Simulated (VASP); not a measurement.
# TaN (Fm-3m) in VASP: single point with r2SCAN+U

Aim: the single point of TaN with r2SCAN+U.

Everything below comes from runs of VASP 6.6.1. Logs are shortened: lines on timing, memory, paths and dates and some standing lists are left out, and cuts for length are marked.

## 1. The cell of the first run

Symmetry: Fm-3m, No. 225, cubic system. The conventional cell has a = 4.358 Å, b = 4.358 Å, c = 4.358 Å, α = 90.00°, β = 90.00°, γ = 90.00°. Ta (site symmetry m-3m) has 6 N at 2.18 Å within 2.9 Å. Within 2.9 Å of N (site symmetry m-3m) lie 6 Ta at 2.18 Å.

## 2. Single point, r2SCAN+U, collinear spin

File POSCAR:

```
TaN
1.0
    0.0000000000      2.1790013100      2.1790013100
    2.1790013100      0.0000000000      2.1790013100
    2.1790013100      2.1790013100      0.0000000000
Ta N
1 1
Direct
    0.5000000000      0.5000000000      0.5000000000
    0.0000000000      0.0000000000      0.0000000000
```

File INCAR.step1:

```
SYSTEM = TaN
PREC = Accurate ; ENCUT = 660
ISMEAR = 0 ; SIGMA = 0.05
LREAL = .FALSE. ; LASPH = .TRUE.
NELM = 200 ; ISPIN = 2
MAGMOM = 2 0 ; LMAXMIX = 4
LDAU = .TRUE. ; LDAUTYPE = 2
LDAUL = 2 -1 ; LDAUU = 3 0
LDAUJ = 0 0 ; NBANDS = 19
GGA = PE ; ALGO = Normal
EDIFF = 1E-5 ; LWAVE = .TRUE.
LCHARG = .FALSE. ; GGA_COMPAT = .FALSE.
```

File INCAR.step2:

```
SYSTEM = TaN
PREC = Accurate ; ENCUT = 660
EDIFF = 1E-6 ; ISMEAR = 0
SIGMA = 0.05 ; LREAL = .FALSE.
LASPH = .TRUE. ; NELM = 200
ALGO = Normal ; ISIF = 2
LWAVE = .FALSE. ; LCHARG = .FALSE.
ISPIN = 2 ; MAGMOM = 2 0
LORBIT = 11 ; LMAXMIX = 4
LDAU = .TRUE. ; LDAUTYPE = 2
LDAUL = 2 -1 ; LDAUU = 3 0
LDAUJ = 0 0 ; LDAUPRINT = 1
METAGGA = R2SCAN ; LMIXTAU = .TRUE.
NBANDS = 19 ; ISTART = 1
GGA_COMPAT = .FALSE.
```

File KPOINTS:

```
regular mesh
0
G
  7 7 7
  0 0 0
```

Potentials or basis: VASP PAW PBE potentials, release 64 (Ta_pv, N).

Command:

```
$ cat potpaw_PBE.64/Ta_pv/POTCAR potpaw_PBE.64/N/POTCAR > POTCAR
$ cp INCAR.step1 INCAR
$ mpirun -np 1 vasp_std > vasp.out
$ cp INCAR.step2 INCAR
$ mpirun -np 1 vasp_std > vasp.out
```

OUTCAR:

```text
SYSTEM = TaN
   PREC = Accurate
   ENCUT = 660
   EDIFF = 1E-6
   ISMEAR = 0
   LREAL = .FALSE.
   LASPH = .TRUE.
   NELM = 200
   ISIF = 2
   ISPIN = 2
   LORBIT = 11
   METAGGA = R2SCAN
   ISTART = 1

 ion  position               nearest neighbor table
   1  0.500  0.500  0.500-   2 2.18   2 2.18   2 2.18   2 2.18   2 2.18   2 2.18
   2  0.000  0.000  0.000-   1 2.18   1 2.18   1 2.18   1 2.18   1 2.18   1 2.18

  LATTYP: Found a face centered cubic cell.
 ALAT       =     4.3580026200

  Lattice vectors:

 A1 = (   0.0000000000,   2.1790013100,   2.1790013100)
 A2 = (   2.1790013100,   0.0000000000,   2.1790013100)
 A3 = (   2.1790013100,   2.1790013100,   0.0000000000)

Analysis of symmetry for initial positions (statically):
=====================================================================
 Subroutine PRICEL returns:
 Original cell was already a primitive cell.

 Routine SETGRP: Setting up the symmetry group for a
 face centered cubic supercell.

 Subroutine GETGRP returns: Found 48 space group operations
 (whereof 48 operations were pure point group operations)
 out of a pool of 48 trial point group operations.

The static configuration has the point symmetry O_h .

Analysis of symmetry for dynamics (positions and initial velocities):
=====================================================================
 Subroutine PRICEL returns:
 Original cell was already a primitive cell.

 Routine SETGRP: Setting up the symmetry group for a
 face centered cubic supercell.

 Subroutine GETGRP returns: Found 48 space group operations
 (whereof 48 operations were pure point group operations)
 out of a pool of 48 trial point group operations.

The dynamic configuration has the point symmetry O_h .

Analysis of structural, dynamic, and magnetic symmetry:
=====================================================================
 Subroutine PRICEL returns:
 Original cell was already a primitive cell.

 Routine SETGRP: Setting up the symmetry group for a
 face centered cubic supercell.

 Subroutine GETGRP returns: Found 48 space group operations
 (whereof 48 operations were pure point group operations)
 out of a pool of 48 trial point group operations.

The overall configuration has the point symmetry O_h .

 Subroutine INISYM returns: Found 48 space group operations
 (whereof 48 operations are pure point group operations),
[... 164 lines left out ...]
  o =  0.2665  v =  0.0000  0.0000  0.0000  0.0000  0.0000  0.0000  0.9809 -0.0000  0.1946  0.0000      0.0000  0.0000  0.0000  0.0000  0.0000  0.0000  0.0000  0.0000  0.0000  0.0000
  o =  0.2665  v =  1.0000  0.0000  0.0000  0.0000  0.0000  0.0000  0.0000  0.0000  0.0000  0.0000      0.0000  0.0000  0.0000  0.0000  0.0000  0.0000  0.0000  0.0000  0.0000  0.0000
  o =  0.2665  v =  0.0000  0.9780 -0.0000  0.2086  0.0000  0.0000  0.0000  0.0000  0.0000  0.0000      0.0000  0.0000  0.0000  0.0000  0.0000  0.0000  0.0000  0.0000  0.0000  0.0000
  o =  0.2665  v =  0.0000 -0.2086  0.0000  0.9780  0.0000  0.0000  0.0000  0.0000  0.0000  0.0000      0.0000  0.0000  0.0000  0.0000  0.0000  0.0000  0.0000  0.0000  0.0000  0.0000

 number of electron      16.0000001 magnetization      -0.0000002

 Free energy of the ion-electron system (eV)
  ---------------------------------------------------
  ext. energy  EPLUGINS =         0.00000000
  ---------------------------------------------------
  free energy    TOTEN  =       -56.84158019 eV

  energy without entropy =      -56.84088587  energy(sigma->0) =      -56.84123303

 E-fermi :  10.3480     XC(G=0): -14.6663

 val. band max:       10.2038110606   @ k =  -0.2857   0.1429   0.0000
 cond. band min:      10.3890286784   @ k =   0.2857   0.0000   0.0000
 fundamental gap:      0.1852176178
 Fermi energy:        10.3480003582

 spin component 1

 k-point     1 :       0.0000    0.0000    0.0000
  band No.  band energies     occupation
      1     -27.4736      1.00000
      2     -27.4736      1.00000
      3     -27.4736      1.00000
      4     -10.1688      1.00000
      5       5.9180      1.00000
      6       5.9180      1.00000
[... 416 lines left out ...]
      5       1.7424      1.00000
      6       2.7465      1.00000
[... 11 lines left out ...]
     18      30.9974      0.00000
     19      31.8289      0.00000
 Fermi energy:        10.3480003582

 spin component 2

 k-point     1 :       0.0000    0.0000    0.0000
  band No.  band energies     occupation
      1     -27.4736      1.00000
      2     -27.4736      1.00000
      3     -27.4736      1.00000
      4     -10.1688      1.00000
      5       5.9180      1.00000
      6       5.9180      1.00000
[... 417 lines left out ...]
      6       2.7465      1.00000
[... 11 lines left out ...]
     18      30.9974      0.00000
     19      31.8289      0.00000

------------------------ aborting loop because EDIFF is reached ----------------------------------------

  FORCE on cell =-STRESS in cart. coord.  units (eV):
  Direction    XX          YY          ZZ          XY          YZ          ZX
  --------------------------------------------------------------------------------------
  -------------------------------------------------------------------------------------
  Total        2.7648848      2.7648848      2.7648848      0.0000000      0.0000000     -0.0000000
  in kB      214.0844662    214.0844662    214.0844662      0.0000000      0.0000000     -0.0000000
  external PRESSURE =     214.0844662 kB  Pullay stress =       0.0000000 kB

 VOLUME and BASIS-vectors are now :
 -----------------------------------------------------------------------------
  energy-cutoff  :      660.00
  volume of cell :       20.69
      direct lattice vectors                 reciprocal lattice vectors
     0.000000000  2.179001310  2.179001310    -0.229462918  0.229462918  0.229462918
     2.179001310  0.000000000  2.179001310     0.229462918 -0.229462918  0.229462918
     2.179001310  2.179001310  0.000000000     0.229462918  0.229462918 -0.229462918

 POSITION                                       TOTAL-FORCE (eV/Angst)
 -----------------------------------------------------------------------------------
      2.17900      2.17900      2.17900        -0.000000      0.000000      0.000000
      0.00000      0.00000      0.00000         0.000000     -0.000000     -0.000000
 -----------------------------------------------------------------------------------
    total drift:                                0.000000      0.000000      0.000000

  FREE ENERGIE OF THE ION-ELECTRON SYSTEM (eV)
  ---------------------------------------------------
  free  energy   TOTEN  =       -56.8415801886 eV

  energy  without entropy=      -56.8408858729  energy(sigma->0) =      -56.84123303

 total charge

# of ion       s       p       d       tot
------------------------------------------
    1        0.296   6.246   2.372   8.915
    2        1.240   2.606   0.000   3.846
--------------------------------------------------
tot          1.536   8.852   2.372  12.760

 magnetization (x)

# of ion       s       p       d       tot
------------------------------------------
    1       -0.000  -0.000  -0.000  -0.000
    2       -0.000   0.000   0.000   0.000
--------------------------------------------------
tot         -0.000  -0.000  -0.000  -0.000
```

OUTCAR.step1:

```text
SYSTEM = TaN
   PREC = Accurate
   ENCUT = 660
   ISMEAR = 0
   LREAL = .FALSE.
   LASPH = .TRUE.
[... 1121 lines left out ...]
      2.17900      2.17900      2.17900         0.000000      0.000000     -0.000000
      0.00000      0.00000      0.00000        -0.000000     -0.000000      0.000000
 -----------------------------------------------------------------------------------
    total drift:                                0.000000      0.000000      0.000000

  FREE ENERGIE OF THE ION-ELECTRON SYSTEM (eV)
  ---------------------------------------------------
  free  energy   TOTEN  =       -19.0298388668 eV

  energy  without entropy=      -19.0291436206  energy(sigma->0) =      -19.02949124
```

It took 1.7 min on 1 thread of Intel Xeon 8481C, shared host; peak memory 0.2 GiB.

What came out:

* Free energy: -56.8416 eV
* Pressure: 21.4 GPa
* Band gap on the k mesh: zero (filled and empty bands overlap)
* Net moment: 0.00 μB per cell
* Valence electrons inside the program's atomic spheres: Ta 8.91; N 3.85

Levels at points of the mesh, in eV from the Fermi level:
Spin up:
```csv
k point,band 6,band 7,band 8,band 9,band 10,band 11
"(0.00, 0.00, 0.00)",-4.43,-4.43,-2.24,-2.24,-2.24,0.33
```
Spin down:
```
           k point  band 5  band 6  band 7  band 8  band 9  band 10  band 11  band 12
(0.00, 0.00, 0.00)   -4.43   -4.43   -4.43   -2.24   -2.24    -2.24     0.33     0.33
```

Eigenvalues of the final occupation matrices:
```csv
site,spin,trace,eigenvalues
site 1 d,1,1.21,0.21 0.21 0.27 0.27 0.27
site 1 d,2,1.21,0.21 0.21 0.27 0.27 0.27
```

Caveat: the cell stands under pressure; the PAW data sets were made with another functional, which shifts forces and pressure a little; spin-orbit coupling is left out, which moves the levels of the heavy elements.

The gap in the log of VASP goes by the Fermi energy; the results here count the filled bands.